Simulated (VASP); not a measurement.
# Sc3WS2 (an interface model) in VASP: single point with PBEsol+D3(BJ)

Aim: the single point of Sc3WS2 (an interface model) with PBEsol+D3(BJ).

Program: VASP 6.6.1. These are calculated values, not measurements. Logs are shortened: lines on timing, memory, paths and dates and some standing lists are left out, and cuts for length are marked.

## Step 1: The cell of the first run

The cell holds layers of an interface, 6 atoms: a = 3.217 Å, b = 3.217 Å, c = 25.048 Å, α = 90.00°, β = 90.00°, γ = 120.00°.

## Step 2: Single point, PBEsol+D3(BJ)

File INCAR:

```
PREC = Accurate
ENCUT = 400
EDIFF = 1E-6
ISMEAR = 1
SIGMA = 0.1
LREAL = F
LASPH = T
NELM = 120
ALGO = Normal
ISIF = 2
LWAVE = F
LCHARG = T
LDIPOL = T
IDIPOL = 3
DIPOL = 0.5 0.5 0.511
GGA = PS
IVDW = 12
LELF = T
LVHAR = T
LVACPOTAV = T
NBANDS = 38
GGA_COMPAT = F
NELMDL = -8
```

File KPOINTS:

```
Automatic mesh
0
Gamma
  12 12 1
```

File POSCAR:

```
Sc3WS2
1.0
    1.6085196211      2.7860377087      0.0000000000
   -3.2170392422      0.0000000000      0.0000000000
    0.0000000000      0.0000000000     25.0475625863
Sc S W
3 2 1
Direct
    0.3333333333      0.6666666667      0.2794683106
    0.6666666667      0.3333333333      0.3776533419
    0.3333333333      0.6666666667      0.4775198288
    0.3333333333      0.6666666667      0.5814334291
    0.3333333333      0.6666666667      0.7053981143
    1.0000000000      0.0000000000      0.6442110519
```

Potentials or basis: VASP PAW PBE potentials, release 64 (Sc_sv, S, W_sv).

Launch:

```sh
$ cat potpaw_PBE.64/Sc_sv/POTCAR potpaw_PBE.64/S/POTCAR potpaw_PBE.64/W_sv/POTCAR > POTCAR
$ mpirun -np 1 vasp_std > vasp.out
```

OUTCAR:

```text
PREC = Accurate
   ENCUT = 400
   EDIFF = 1E-6
   ISMEAR = 1
   LREAL = F
   LASPH = T
   NELM = 120
   ISIF = 2
   GGA = PS
   IVDW = 12
   NELMDL = -8
 IVDW          = 12

 ion  position               nearest neighbor table
   1  0.333  0.667  0.279-   2 3.08   2 3.08   2 3.08
   2  0.667  0.333  0.378-   1 3.08   1 3.08   1 3.08   3 3.12   3 3.12   3 3.12
   3  0.333  0.667  0.478-   4 2.60   2 3.12   2 3.12   2 3.12
   4  0.333  0.667  0.581-   6 2.43   6 2.43   6 2.43   3 2.60
   5  0.333  0.667  0.705-   6 2.41   6 2.41   6 2.41
   6  0.000  0.000  0.644-   5 2.41   5 2.41   5 2.41   4 2.43   4 2.43   4 2.43

  LATTYP: Found a hexagonal cell.
 ALAT       =     3.2170392422
 C/A-ratio  =     7.7859052068

  Lattice vectors:

 A1 = (   1.6085196211,   2.7860377087,   0.0000000000)
 A2 = (  -3.2170392422,   0.0000000000,   0.0000000000)
 A3 = (   0.0000000000,   0.0000000000,  25.0475625863)

Analysis of symmetry for initial positions (statically):
=====================================================================
 Subroutine PRICEL returns:
 Original cell was already a primitive cell.

 Routine SETGRP: Setting up the symmetry group for a
 hexagonal supercell.

 Subroutine GETGRP returns: Found  6 space group operations
 (whereof  6 operations were pure point group operations)
 out of a pool of 24 trial point group operations.

The static configuration has the point symmetry C_3v.

Analysis of symmetry for dynamics (positions and initial velocities):
=====================================================================
 Subroutine PRICEL returns:
 Original cell was already a primitive cell.

 Routine SETGRP: Setting up the symmetry group for a
 hexagonal supercell.

 Subroutine GETGRP returns: Found  6 space group operations
 (whereof  6 operations were pure point group operations)
 out of a pool of 24 trial point group operations.

The dynamic configuration has the point symmetry C_3v.

 Subroutine INISYM returns: Found  6 space group operations
 (whereof  6 operations are pure point group operations),
 and found     1 'primitive' translations

----------------------------------------------------------------------------------------

                                     Primitive cell

  volume of cell :     224.4961

  direct lattice vectors                    reciprocal lattice vectors
     1.608519621  2.786037709  0.000000000     0.000000000  0.358932687  0.000000000
    -3.217039242  0.000000000  0.000000000    -0.310844825  0.179466343  0.000000000
     0.000000000  0.000000000 25.047562586     0.000000000  0.000000000  0.039924044

  length of vectors
[... 95 lines left out ...]
   NELECT =      59.0000    total number of electrons
   NUPDOWN=      -1.0000    fix difference up-down
   EMIN   =  10.00;   EMAX   =-10.00  energy-range for DOS
   EFERMI =   0.00;   METHOD = LEGACY
   ISMEAR =     1;   SIGMA  =   0.10  broadening in eV -4-tet -1-fermi 0-gaus
   EFERMI_NEDOS =   21; number of points for ismear=-14 and -15
   IALGO  =     38    algorithm
   IMIX   =      4    mixing-type and parameters
     AMIX     =   0.40;   BMIX     =  1.00
     AMIX_MAG =   1.60;   BMIX_MAG =  1.00
  volume/ion in A,a.u.               =      37.42       252.50
  Fermi-wavevector in a.u.,A,eV,Ry     =   1.048631  1.981625 14.961324  1.099626
  Thomas-Fermi vector in A             =   2.183560
   LORBIT       =      0    0 simple, 1 ext, 2 COOP (PROOUT), +10 PAW based schemes
   GGA     = PS    functional components
   LHFCALC =     F    Hartree Fock is set to
   AEXX    =    0.0000 exact exchange contribution
   IVDW    =    12    specifies the selected vdW correction
   LEPSILON=     F    determine dielectric tensor
   LRPA    =     F    only Hartree local field effects (RPA)
 non-spin polarized calculation
 Methfessel and Paxton  Order N= 1 SIGMA  =   0.10
  energy-cutoff  :      400.00
  volume of cell :      224.50
 maximum number of plane-waves:      4108
 NGX is ok and might be reduce to    24
   NGX = 11   NGY = 11   NGZ = 81

 dipolmoment           0.000000      0.000000     -0.010654 electrons x Angstroem

 number of electron      58.9999999 magnetization

 dipolmoment           0.000000      0.000000      0.042840 electrons x Angstroem

 Free energy of the ion-electron system (eV)
  ---------------------------------------------------
  ext. energy  EPLUGINS =         0.00000000
  ---------------------------------------------------
  free energy    TOTEN  =       -43.99232851 eV

  energy without entropy =      -43.99408071  energy(sigma->0) =      -43.99291257

 E-fermi :   1.5093     XC(G=0):  -6.3369

 val. band max:        1.5044071214   @ k =   0.1667   0.0833   0.0000
 cond. band min:       1.5409217489   @ k =   0.0000   0.0000   0.0000
 fundamental gap:      0.0365146275
 Fermi energy:         1.5092511634

 k-point     1 :       0.0000    0.0000    0.0000
  band No.  band energies     occupation
      1     -73.9251      2.00000
      2     -47.8166      2.00000
      3     -47.6768      2.00000
      4     -47.2087      2.00000
      5     -38.1520      2.00000
      6     -38.0449      2.00000
[... 768 lines left out ...]
     37       3.6336      0.00000
     38       3.8964      0.00000

------------------------ aborting loop because EDIFF is reached ----------------------------------------

 Edisp (eV)   -2.00747

 E8    (eV) :    -1.3915

  FORCE on cell =-STRESS in cart. coord.  units (eV):
  Direction    XX          YY          ZZ          XY          YZ          ZX
  --------------------------------------------------------------------------------------
  -------------------------------------------------------------------------------------
  Total      -3.48795    -3.48795     0.08362     0.00000    -0.00000     0.00000
  in kB     -24.89272   -24.89272     0.59681     0.00000    -0.00000     0.00000
  external pressure =      -16.40 kB  Pullay stress =        0.00 kB

 VOLUME and BASIS-vectors are now :
 -----------------------------------------------------------------------------
  energy-cutoff  :      400.00
  volume of cell :      224.50
      direct lattice vectors                 reciprocal lattice vectors
     1.608519621  2.786037709  0.000000000     0.000000000  0.358932687  0.000000000
    -3.217039242  0.000000000  0.000000000    -0.310844825  0.179466343  0.000000000
     0.000000000  0.000000000 25.047562586     0.000000000  0.000000000  0.039924044

 POSITION                                       TOTAL-FORCE (eV/Angst)
 -----------------------------------------------------------------------------------
     -1.60852      0.92868      7.00000         0.000000     -0.000000     -0.012340
      0.00000      1.85736      9.45930        -0.000000     -0.000000      0.012745
     -1.60852      0.92868     11.96071        -0.000000     -0.000000     -0.028695
     -1.60852      0.92868     14.56349         0.000000      0.000000      0.001363
     -1.60852      0.92868     17.66850         0.000000     -0.000000      0.022727
      0.00000      0.00000     16.13592         0.000000      0.000000      0.004199
 -----------------------------------------------------------------------------------
    total drift:                                0.000000     -0.000000      0.000550

  FREE ENERGIE OF THE ION-ELECTRON SYSTEM (eV)
  ---------------------------------------------------
  free  energy   TOTEN  =       -45.9997978139 eV

  energy  without entropy=      -46.0015500176  energy(sigma->0) =      -46.00038188

 vacuum level on the upper side and lower side of the slab         5.843         4.977
```

OSZICAR:

```text
N       E                     dE             d eps       ncg     rms          rms(c)
DAV:   1     0.850326001347E+03    0.85033E+03   -0.25842E+04  1692   0.118E+03
DAV:   2     0.400850197605E+02   -0.81024E+03   -0.79757E+03  1748   0.545E+02
DAV:   3    -0.418852934822E+02   -0.81970E+02   -0.76714E+02  2340   0.184E+02
[... 13 lines left out ...]
DAV:  58    -0.439923186274E+02   -0.10803E-04   -0.16468E-05  1848   0.205E-02    0.350E-02
DAV:  59    -0.439923237917E+02   -0.51642E-05   -0.28251E-05  1592   0.217E-02    0.365E-02
DAV:  60    -0.439923269496E+02   -0.31579E-05   -0.38379E-06  1366   0.121E-02    0.252E-02
DAV:  61    -0.439923281139E+02   -0.11644E-05   -0.15386E-06  1194   0.635E-03    0.149E-02
DAV:  62    -0.439923285059E+02   -0.39195E-06   -0.59563E-07  1042   0.518E-03
   1 F= -.45999798E+02 E0= -.46000382E+02  d E =0.175220E-02
```

stdout:

```text
POSCAR found type information on POSCAR ScS W
 POSCAR found :  3 types and       6 ions
 scaLAPACK will be used
 -----------------------------------------------------------------------------
[... 23 lines left out ...]
|     Did not find any points to average over, which means that no vacuum     |
|     field-free region was found. Please increase the size of  your cell     |
|     in the dimension of the dipole correction to obtain accurate            |
|     workfunction values.                                                    |
|                                                                             |
 -----------------------------------------------------------------------------
```

Run time: 14 min. Hardware: 1 thread of Intel Xeon (Emerald Rapids), shared host; peak memory 0.37 GiB.

What came out:

- Free energy: -45.9998 eV
- Largest force: 0.029 eV/Å
- Band gap on the k mesh: zero (an odd number of electrons rules out a gap without spin polarisation)
- Dispersion energy per atom: -0.335 eV

Forces on the atoms (eV/Å):
```
Sc   0.000  0.000 -0.012
Sc   0.000  0.000  0.013
Sc   0.000  0.000 -0.029
S    0.000  0.000  0.001
S    0.000  0.000  0.023
W    0.000  0.000  0.004
```

Caveat: the PAW data sets were made with another functional, which shifts forces and pressure a little; spin-orbit coupling is left out, which moves the levels of the heavy elements.

The gap in the log of VASP goes by the Fermi energy; the results here count the filled bands.